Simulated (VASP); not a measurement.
**LiF: elastic constants with PBEsol**

LiF:

```
CELL_PARAMETERS angstrom
0.00000 1.98657 1.98657
1.98657 0.00000 1.98657
1.98657 1.98657 0.00000
ATOMIC_POSITIONS crystal
Li 0.00000 0.00000 0.00000
F 0.50000 0.50000 0.50000
```

* Program: VASP 6.6.1
* Task: elastic constants
* Functional: PBEsol
* Potentials or basis: VASP PAW PBE potentials, release 64 (Li_sv, F)
* Cutoff: 600 eV
* k mesh: 10 × 10 × 10
* Occupations: gaussian, width 0.01 eV
* Spin: no spin polarisation
* Dipole correction: no
* Ions in elastic constants: relaxed
* Further INCAR settings: ALGO = Normal; EDIFF = 1e-08; IBRION = 6; POTIM = 0.015; NSW = 1; ISIF = 3

The elastic constants C11, C12, C44 are 145, 47, 63 GPa, the voigt bulk modulus is 79 GPa and the highest phonon frequency at Γ, LO-TO splitting left out is 333 cm⁻¹.

Phonon frequencies in cm⁻¹ (negative: imaginary):
| q point | frequencies |
| --- | --- |
| (0.000, 0.000, 0.000) | 0 0 0 333 333 333 |

Elastic tensor in Voigt notation (GPa, in the Cartesian axes of the cell as first typed):
```
145  47  47   0   0   0
 47 145  47   0   0   0
 47  47 145   0   0   0
  0   0   0  63   0   0
  0   0   0   0  63   0
  0   0   0   0   0  63
```

Clamped-ion elastic tensor (GPa):
```
145  47  47   0   0   0
 47 145  47   0   0   0
 47  47 145   0   0   0
  0   0   0  63   0   0
  0   0   0   0  63   0
  0   0   0   0   0  63
```

Run time: 2.9 min on 1 thread of Intel(R) Xeon(R) Platinum 8488C (Sapphire Rapids), with other jobs on the host, peak memory 0.21 GiB.

Note on the elastic constants: the cell is under a pressure of 1.5 GPa, the mean of the first three numbers on the first "in kB" line of OUTCAR. By the convention of its IBRION = 6 tables, VASP leaves the pressure out of the nine constants of the upper-left block (C11, C12, …, C33). The slopes of stress against strain, which give the moduli and decide stability, include it. So 1.5 GPa was added to those nine, and the others, such as C44, are unchanged. That makes C11 145 GPa in place of 143, and the Voigt bulk modulus 79 GPa in place of 78.

Caveat: the cell is under stress, which shifts elastic constants; the cutoff is under 1.25 times the usual one of these potentials, so pressure, stress and relaxed cells hold a basis-set (Pulay) error; the PAW data sets were made with another functional, which shifts forces and pressure a little.
